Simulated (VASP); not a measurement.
Crystal: Sr.

```
CELL_PARAMETERS angstrom
0.00000 3.04235 3.04235
3.04235 0.00000 3.04235
3.04235 3.04235 0.00000
ATOMIC_POSITIONS crystal
Sr 0.00000 0.00000 0.00000
```

| Property | Result |
| --- | --- |
| Program | VASP 6.6.1 |
| Task | relaxation of volume and atoms at fixed shape |
| Functional | PBEsol |
| Potentials or basis | VASP PAW PBE potentials, release 64 (Sr_sv) |
| Cutoff | 600 eV |
| k mesh | 6 × 6 × 6 |
| Occupations | fermi-dirac, width 0.1 eV |
| Spin | no spin polarisation |

At the start: pressure -0.8 GPa; volume 56.32 Å³/atom.

How do energy, volume and symmetry change on relaxing?

Over 3 steps the energy falls by 10.3 meV/atom and the volume is 52.28 Å³/atom (-7.2 %); space group Fm-3m (No. 225, to 0.1 Å) before and after.

Step by step:
| step | energy change (eV) | largest force (eV/Å) | pressure (GPa) | volume (Å³) |
| --- | --- | --- | --- | --- |
| 1 | 0.0000 | 0.0000 | -0.81 | 56.32 |
| 2 | -0.0084 | 0.0000 | -0.37 | 54.04 |
| 3 | -0.0103 | 0.0000 | 0.02 | 52.28 |

Final structure:
```xyz
1
Lattice="0.0000 2.9677 2.9677 2.9677 0.0000 2.9677 2.9677 2.9677 0.0000" Properties=species:S:1:pos:R:3 pbc="T T T"
Sr    0.0000    0.0000    0.0000
```

Caveat: the PAW data sets were made with another functional, which shifts forces and pressure a little.

Timing: the PBEsol cell relaxation behind this took 16 s (wall time) on one MPI rank of virtual AMD Turin. Command: `mpirun -np 1 vasp_std > vasp.out`. The host was shared with other jobs, which can slow a run.
